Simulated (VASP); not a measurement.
Here is a VASP 6.6.1 calculation.

File INCAR:

```
PREC = Accurate
ENCUT = 520
EDIFF = 1E-6
ISMEAR = -1
SIGMA = 0.05
LREAL = False
LASPH = True
NELM = 150
ALGO = Normal
ISIF = 2
LWAVE = False
LCHARG = False
ISPIN = 2
MAGMOM = 3
LORBIT = 11
LMAXMIX = 4
GGA = PE
NBANDS = 14
```

Contents of KPOINTS:

```
Automatic mesh
0
Gamma
  18 18 18
```

Contents of POSCAR:

```
Fe
1.0
    0.0000000000      1.7413206381      1.7413206381
    1.7413206381      0.0000000000      1.7413206381
    1.7413206381      1.7413206381      0.0000000000
Fe
1
Direct
    0.0000000000      0.0000000000      0.0000000000
```

Potentials or basis: VASP PAW PBE potentials, release 64 (Fe).

Run with:

```console
$ cat potpaw_PBE.64/Fe/POTCAR > POTCAR
$ mpirun -np 1 vasp_std > vasp.out
```

What does it give for the pressure?

-0.1 GPa.

What does it give for the site moments?

Fe +1.03 μB.

Cost: the PBE single point behind this took 38 s (wall time) on one MPI rank of Intel Xeon Platinum 8124M (Skylake/Cascade Lake). The host was shared with other jobs.
